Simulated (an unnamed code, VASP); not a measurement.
Mg24O23: VASP beside the unnamed code

```xyz
47
Lattice="-4.9617 2.8646 -4.9829 4.9617 -2.8646 -4.9829 -4.9617 -8.5939 4.9829" Properties=species:S:1:pos:R:3 pbc="T T T"
Mg   -4.9614   -6.6845   -4.9878
Mg   -4.9621   -6.6840    0.0230
Mg   -1.6527   -6.6848    0.0126
Mg   -1.6554   -6.6807   -4.9703
Mg   -3.3063   -3.8182    0.0081
Mg   -3.3057   -3.8210   -4.9647
Mg    0.0008   -3.8197   -4.9685
Mg   -4.9610   -0.9547   -4.9684
Mg   -1.6541   -0.9566   -4.9747
Mg    3.3099   -3.8201   -4.9639
Mg   -3.3111    1.9100   -4.9694
Mg    1.6548   -0.9544   -4.9702
Mg   -3.3247   -7.6282   -2.4873
Mg   -3.2986   -7.6438    2.5014
Mg   -4.9614   -4.7954   -2.4850
Mg    0.0036   -7.6392   -2.4819
Mg   -6.6129   -1.9054   -2.4796
Mg   -1.6584   -4.7777   -2.4760
Mg    1.6494   -4.7754   -2.4764
Mg   -3.3091   -1.9058   -2.4769
Mg   -0.0021   -1.9133   -2.4787
Mg    0.0008   -1.9035   -7.4587
Mg   -1.6522    0.9521   -2.4806
Mg   -1.6361    0.9653   -7.4683
O    -4.9559   -6.6876    2.0158
O    -6.6094   -3.8179   -2.9760
O    -1.6533   -6.6888   -2.9756
O     1.6544   -6.6834   -2.9804
O    -3.3117   -3.8180   -2.9708
O    -0.0048   -3.8226   -2.9755
O    -4.9606   -0.9481   -2.9757
O    -1.6539   -0.9549   -2.9798
O    -1.6576   -0.9520   -7.9526
O     1.6586   -0.9519   -7.9573
O     1.6560   -0.9604   -2.9754
O    -3.3102   -7.6366   -0.4885
O    -8.2700   -4.7736   -0.4853
O    -4.9627   -4.7764   -0.4873
O     0.0022   -7.6402   -0.4853
O    -1.6530   -4.7726   -5.4688
O    -1.6520   -4.7754   -0.4831
O    -3.3087   -1.9122   -5.4661
O    -3.3052   -1.9071   -0.4837
O    -0.0006   -1.9100   -0.4849
O     0.0021   -1.9097   -5.4657
O     3.3094   -1.9106   -5.4672
O    -1.6521    0.9577   -5.4701
```

Alike in both runs: task single point; functional PBE; k mesh 2 × 2 × 2; occupations gaussian, width 0.05 eV; collinear spin.

```csv
,VASP,unnamed code
version,VASP 6.6.1,unnamed code
potentials or method,"VASP PAW PBE potentials, release 64 (Mg, O)","scalar-relativistic, plane waves, PAW"
plane-wave cutoff (eV),520,420
valence electrons in the cell,186,378
```

|  | VASP | unnamed code | unnamed code less VASP |
| --- | --- | --- | --- |
| gap on the k mesh at the Fermi level (eV) | 2.02 | 2.01 | -0.009 |
| rms of the force components (eV/Å) | 0.005 | 0.005 | -0.0004 |

Atom by atom the forces differ by 0.002 eV/Å (rms over components). With one functional, cell and mesh, what is left measures potentials, basis and numerics. VASP's potentials hold 186 valence electrons a cell and the unnamed code's 378, so a difference there can come from the potentials and not from the codes. The unnamed code's warnings: stability check not made.

The k mesh is coarse, so the values compare programs but aren't converged.

How long it took:

|  | VASP | unnamed code |
| --- | --- | --- |
| wall time | not given | 177 s |
| run on | 4 cores (one MPI rank each) | 4 threads |
| processor | Intel Xeon Platinum 8175M (Skylake/Cascade Lake) | Arm Neoverse V2 |
| launch command | `mpirun -np 4 vasp_std > vasp.out` | `dft run input.yaml --threads 4 --pin off --max-ram 10240MiB --backend cpu --events-out ev --progress --plain --runs-dir out` |

Each run was timed once on a shared host, so it is rough. A run may also have computed things that aren't shown. The unnamed code was a development build.
